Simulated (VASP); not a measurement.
# PC (Immm) in VASP: single point with PBE

Aim: the single point of PC with PBE.

Program: VASP 6.6.1. These are calculated values, not measurements. Logs are shortened: lines on timing, memory, paths and dates and some standing lists are left out, and cuts for length are marked.

### 1 The cell of the first run

It takes space group Immm (No. 71, orthorhombic). The conventional cell has a = 3.714 Å, b = 4.138 Å, c = 8.339 Å, α = 90.00°, β = 90.00°, γ = 90.00°. P (site symmetry mm2) has 2 C at 1.81 Å within 2.4 Å. Within 1.9 Å of C (site symmetry 2mm) lie 1 C at 1.36 Å and 2 P at 1.81 Å.

The cell was generated, and may not be a known phase.

### 2 Single point, PBE

Contents of INCAR:

```
ALGO = Normal ; EDIFF = 1E-6
ENCUT = 600 ; GGA = PE
GGA_COMPAT = False ; ISIF = 2
ISMEAR = 0 ; LASPH = True
LCHARG = False ; LREAL = False
LWAVE = False ; NBANDS = 17
NELM = 120 ; PREC = Accurate
SIGMA = 0.2
```

Contents of KPOINTS:

```
k-points
0
Gamma
  6 6 6
```

Contents of POSCAR:

```
PC
1.0
   -2.0691713072      1.8572145966      4.1692546602
    2.0691713072     -1.8572145966      4.1692546602
    2.0691713072      1.8572145966     -4.1692546602
P C
2 2
Direct
    0.6645615770      0.1645615770      0.5000000000
    0.3354384230      0.8354384230      0.5000000000
    0.8171157994      0.0000000000      0.8171157994
    0.1828842006      0.0000000000      0.1828842006
```

Potentials or basis: VASP PAW PBE potentials, release 64 (P, C).

Command:

```
> cat potpaw_PBE.64/P/POTCAR potpaw_PBE.64/C/POTCAR > POTCAR
> mpirun -np 1 vasp_std > vasp.out
```

OUTCAR:

```text
EDIFF = 1E-6
   ENCUT = 600
   GGA = PE
   ISIF = 2
   ISMEAR = 0
   LASPH = True
   LREAL = False
   NELM = 120
   PREC = Accurate

 ion  position               nearest neighbor table
   1  0.665  0.165  0.500-   3 1.81   4 1.81   2 2.74
   2  0.335  0.835  0.500-   3 1.81   4 1.81   1 2.74
   3  0.817  0.000  0.817-   4 1.36   2 1.81   1 1.81
   4  0.183  0.000  0.183-   3 1.36   2 1.81   1 1.81

  LATTYP: Found a body centered orthorhombic cell.
 ALAT       =     3.7144291932
 B/A-ratio  =     1.1141261279
 C/A-ratio  =     2.2448965606

  Lattice vectors:

 A1 = (   2.0691713072,  -1.8572145966,  -4.1692546602)
 A2 = (  -2.0691713072,   1.8572145966,  -4.1692546602)
 A3 = (   2.0691713072,   1.8572145966,   4.1692546602)

Analysis of symmetry for initial positions (statically):
=====================================================================
 Subroutine PRICEL returns:
 Original cell was already a primitive cell.

 Routine SETGRP: Setting up the symmetry group for a
 body centered orthorhombic supercell.

 Subroutine GETGRP returns: Found  8 space group operations
 (whereof  8 operations were pure point group operations)
 out of a pool of  8 trial point group operations.

The static configuration has the point symmetry D_2h.

Analysis of symmetry for dynamics (positions and initial velocities):
=====================================================================
 Subroutine PRICEL returns:
 Original cell was already a primitive cell.

 Routine SETGRP: Setting up the symmetry group for a
 body centered orthorhombic supercell.

 Subroutine GETGRP returns: Found  8 space group operations
 (whereof  8 operations were pure point group operations)
 out of a pool of  8 trial point group operations.

The dynamic configuration has the point symmetry D_2h.

 Subroutine INISYM returns: Found  8 space group operations
 (whereof  8 operations are pure point group operations),
 and found     1 'primitive' translations

----------------------------------------------------------------------------------------

[... 90 lines left out ...]
   ISPIN  =      1    spin polarized calculation?
   LNONCOLLINEAR =      F non collinear calculations
   LSORBIT =      F    spin-orbit coupling
   LASPH  =      T    aspherical Exc in radial PAW
   ENCUT  =  600.0 eV  44.10 Ry    6.64 a.u.  10.01 10.01 10.01*2*pi/ulx,y,z
   NELM   =    120;   NELMIN=  2; NELMDL= -5     # of ELM steps
   EDIFF  = 0.1E-05   stopping-criterion for ELM
   LREAL  =      F    real-space projection
   EDIFFG = 0.1E-04   stopping-criterion for IOM
   NSW    =      0    number of steps for IOM
   IBRION =     -1    ionic relax: 0-MD 1-quasi-New 2-CG
   NFREE  =      0    steps in history (QN), initial steepest desc. (CG)
   ISIF   =      2    stress and relaxation
   ISYM   =      2    0-nonsym 1-usesym 2-fastsym
   POTIM  = 0.5000    time-step for ionic-motion
   TEBEG  =    0.0;   TEEND  =   0.0 temperature during run
   PSTRESS=    0.0 pullay stress
   NELECT =      18.0000    total number of electrons
   NUPDOWN=      -1.0000    fix difference up-down
   EMIN   =  10.00;   EMAX   =-10.00  energy-range for DOS
   EFERMI =   0.00;   METHOD = LEGACY
   ISMEAR =     0;   SIGMA  =   0.20  broadening in eV -4-tet -1-fermi 0-gaus
   EFERMI_NEDOS =   21; number of points for ismear=-14 and -15
   IALGO  =     38    algorithm
   IMIX   =      4    mixing-type and parameters
     AMIX     =   0.40;   BMIX     =  1.00
     AMIX_MAG =   1.60;   BMIX_MAG =  1.00
  volume/ion in A,a.u.               =      16.02       108.12
  Fermi-wavevector in a.u.,A,eV,Ry     =   1.072112  2.025997 15.638855  1.149423
  Thomas-Fermi vector in A             =   2.207872
   LORBIT       =      0    0 simple, 1 ext, 2 COOP (PROOUT), +10 PAW based schemes
   GGA     = PE    functional components
   LHFCALC =     F    Hartree Fock is set to
   AEXX    =    0.0000 exact exchange contribution
   IVDW    =     0    specifies the selected vdW correction
   LEPSILON=     F    determine dielectric tensor
   LRPA    =     F    only Hartree local field effects (RPA)
 non-spin polarized calculation
 Gauss-broadening in eV      SIGMA  =   0.20
  energy-cutoff  :      600.00
  volume of cell :       64.09
 maximum number of plane-waves:      2160
   NGX = 19   NGY = 19   NGZ = 19

 number of electron      18.0000001 magnetization

 Free energy of the ion-electron system (eV)
  ---------------------------------------------------
  ext. energy  EPLUGINS =         0.00000000
  ---------------------------------------------------
  free energy    TOTEN  =       -26.58321784 eV

  energy without entropy =      -26.53828389  energy(sigma->0) =      -26.56075086

 E-fermi :   3.9248     XC(G=0):  -9.2838

 val. band max:        3.8941367081   @ k =   0.1667   0.3333  -0.0000
 cond. band min:       3.9463556618   @ k =   0.0000   0.3333  -0.0000
 fundamental gap:      0.0522189537
 Fermi energy:         3.9248007956

 k-point     1 :       0.0000    0.0000    0.0000
  band No.  band energies     occupation
      1     -12.6993      2.00000
      2      -6.1349      2.00000
      3      -5.9692      2.00000
      4      -3.5837      2.00000
      5      -2.7392      2.00000
      6      -0.5458      2.00000
[... 457 lines left out ...]
      4      -1.9563      2.00000
      5      -1.4022      2.00000
      6      -0.7846      2.00000
[... 9 lines left out ...]
     16      13.4054      0.00000
     17      14.0159      0.00000

 [... further k-points ...]

------------------------ aborting loop because EDIFF is reached ----------------------------------------

  FORCE on cell =-STRESS in cart. coord.  units (eV):
  Direction    XX          YY          ZZ          XY          YZ          ZX
  --------------------------------------------------------------------------------------
  -------------------------------------------------------------------------------------
  Total       -0.1941455      0.0714985     -0.0753582      0.0000000      0.0000000      0.0000000
  in kB       -4.8535655      1.7874360     -1.8839282      0.0000000      0.0000000      0.0000000
  external PRESSURE =      -1.6500192 kB  Pullay stress =       0.0000000 kB

 VOLUME and BASIS-vectors are now :
 -----------------------------------------------------------------------------
  energy-cutoff  :      600.00
  volume of cell :       64.09
      direct lattice vectors                 reciprocal lattice vectors
    -2.069171307  1.857214597  4.169254660     0.000000000  0.269220370  0.119925512
     2.069171307 -1.857214597  4.169254660     0.241642632  0.000000000  0.119925512
     2.069171307  1.857214597 -4.169254660     0.241642632  0.269220370  0.000000000

 POSITION                                       TOTAL-FORCE (eV/Angst)
 -----------------------------------------------------------------------------------
      0.00000      1.85721      1.37220        -0.000000      0.000000     -0.092397
      2.06917      0.00000      2.79706         0.000000      0.000000      0.092397
      0.00000      3.03512      0.00000        -0.000000     -0.047092      0.000000
      0.00000      0.67931      0.00000         0.000000      0.047092      0.000000
 -----------------------------------------------------------------------------------
    total drift:                                0.000000     -0.000000     -0.000000

  FREE ENERGIE OF THE ION-ELECTRON SYSTEM (eV)
  ---------------------------------------------------
  free  energy   TOTEN  =       -26.5832178402 eV

  energy  without entropy=      -26.5382838881  energy(sigma->0) =      -26.56075086
```

Run time: 2.5 min. Hardware: 1 thread of Intel Xeon 8481C, shared host; peak memory 0.25 GiB.

What came out:

- Free energy: -26.5832 eV
- Pressure: -0.2 GPa
- Largest force: 0.092 eV/Å
- Band gap on the k mesh: zero (bands 9 and 10 overlap by 2.15 eV)

Forces in eV/Å, atoms in the order of the input:
```
P    0.000  0.000 -0.092
P    0.000  0.000  0.092
C    0.000 -0.047  0.000
C    0.000  0.047  0.000
```

Levels at points of the mesh, in eV from the Fermi level:
```
           k point  band 6  band 7  band 8  band 9  band 10  band 11  band 12  band 13
(0.00, 0.00, 0.00)   -4.47   -3.41   -1.60   -1.57     3.24     3.45     3.66     5.42
(0.50, 0.00, 0.00)   -3.71   -2.69   -2.47   -1.10     0.45     3.40     4.15     4.33
(0.00, 0.50, 0.00)   -5.68   -2.85   -2.05    0.56     1.70     2.86     4.15     5.21
(0.50, 0.50, 0.00)   -4.21   -3.09   -2.67   -1.04    -0.94     1.82     6.30     7.09
(0.50, 0.50, 0.50)   -2.86   -2.83   -2.38    1.21     2.16     2.93     3.06     3.52
```

The gap in the log of VASP goes by the Fermi energy; the results here count the filled bands.